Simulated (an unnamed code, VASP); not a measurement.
Yb: VASP beside the unnamed code

```
Yb
1.0
    -2.12241    2.12241    2.12241
     2.12241   -2.12241    2.12241
     2.12241    2.12241   -2.12241
Yb
1
Direct
  0.00000 0.00000 0.00000
```

Alike in both runs: task single point; functional LDA; k mesh 9 × 9 × 9; occupations fermi-dirac, width 0.05 eV; collinear spin.

```csv
,VASP,unnamed code
version,VASP 6.6.1,unnamed code
potentials or method,"VASP PAW PBE potentials, release 64 (Yb)",unnamed-code PAW
plane-wave cutoff (eV),520,420
valence electrons in the cell,24,24
```

VASP gave:

```
gap on the k mesh at the Fermi level (eV) : none
pressure (GPa)                            : -4.2
net moment per atom (μB)                  : 0.00
```

**Question.** Which values does the unnamed code return?

**Answer.** gap on the k mesh at the Fermi level (eV): none; pressure (GPa): -4.4; net moment per atom (μB): 0.00.

VASP's potentials were made for PBE, not for LDA. LDA's correlation is that of Perdew and Zunger in VASP and of Perdew and Wang (1992) in the unnamed code. A gap of «none» marks a metal or a gap that the smearing closes.

Neither program's run includes spin-orbit coupling.

Time and hardware:

- unnamed code: 2.8 s of wall time on 2 threads of an Arm Neoverse V1, started by `dft run input.yaml --threads 2 --pin off --max-ram 5632MiB --backend cpu --events-out ev --progress --plain --runs-dir out`.

Each time is that of a single run on a host shared with other jobs, which can slow it. A time includes anything else that the run computed. The unnamed code was a development build.
